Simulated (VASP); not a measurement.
The system is Ba2N.

```
Ba N
1.0
     1.99540    1.15204    7.35967
    -1.99540    1.15204    7.35967
     0.00000   -2.30409    7.35967
Ba N
2 1
Direct
  0.26690 0.26690 0.26690
  0.73310 0.73310 0.73310
  0.00000 0.00000 0.00000
```

| Item | Value |
| --- | --- |
| Program | VASP 6.6.1 |
| Task | relaxation of cell and atoms |
| Functional | PBEsol |
| Potentials or basis | VASP PAW PBE potentials, release 64 (Ba_sv, N) |
| Cutoff | 600 eV |
| k mesh | 12 × 12 × 12 |
| Occupations | gaussian, width 0.1 eV |
| Spin | no spin polarisation |

At the start: pressure 0.2 GPa; volume 33.84 Å³/atom.

Question: How do energy, volume and symmetry change on relaxing?

Answer: Over 16 steps the energy falls by 2.4 meV/atom and the volume is 34.08 Å³/atom (+0.7 %); space group R-3m (No. 166, to 0.1 Å) before and after.

The path:
| step | energy change (eV) | largest force (eV/Å) | pressure (GPa) | volume (Å³) |
| --- | --- | --- | --- | --- |
| 1 | 0.0000 | 0.1298 | 0.25 | 101.51 |
| 2 | -0.0052 | 0.0279 | -0.16 | 102.28 |
| 3 | -0.0054 | 0.0558 | -0.24 | 102.41 |
| 4 | -0.0066 | 0.0389 | -0.03 | 101.81 |
| 5 | -0.0067 | 0.0324 | 0.04 | 101.60 |
| 6 | -0.0067 | 0.0329 | 0.03 | 101.61 |
| 7 | -0.0068 | 0.0232 | 0.05 | 101.70 |
| 8 | -0.0070 | 0.0050 | 0.05 | 101.97 |
| 9 | -0.0070 | 0.0126 | 0.06 | 102.04 |
| 10 | -0.0071 | 0.0032 | -0.03 | 102.33 |
| 11 | -0.0071 | 0.0004 | -0.01 | 102.27 |
| 12 | -0.0071 | 0.0004 | -0.02 | 102.27 |
| 13 | -0.0071 | 0.0062 | 0.02 | 102.15 |
| 14 | -0.0071 | 0.0016 | 0.00 | 102.25 |
| 15 | -0.0071 | 0.0002 | 0.01 | 102.26 |
| 16 | -0.0071 | 0.0015 | -0.01 | 102.25 |

Final structure:
```cif
data_structure
_symmetry_space_group_name_H-M 'P 1'
_symmetry_Int_Tables_number 1
_cell_length_a 7.8517
_cell_length_b 7.8517
_cell_length_c 7.8517
_cell_angle_alpha 29.249
_cell_angle_beta 29.249
_cell_angle_gamma 29.249
_cell_volume 102.25
loop_
_atom_site_label
_atom_site_type_symbol
_atom_site_fract_x
_atom_site_fract_y
_atom_site_fract_z
_atom_site_occupancy
Ba1 Ba 0.26706 0.26706 0.26706 1
Ba2 Ba 0.73294 0.73294 0.73294 1
N1 N 0.00000 0.00000 0.00000 1
```

Caveat: the PAW data sets were made with another functional, which shifts forces and pressure a little.

Timing: the PBEsol cell relaxation behind this (3 atoms in its input) took 53 min (wall time) on one MPI rank of Intel Xeon 6975P-C (Granite Rapids). Command: `mpirun -np 1 vasp_std > vasp.out`. The host was shared, so the time is rough.
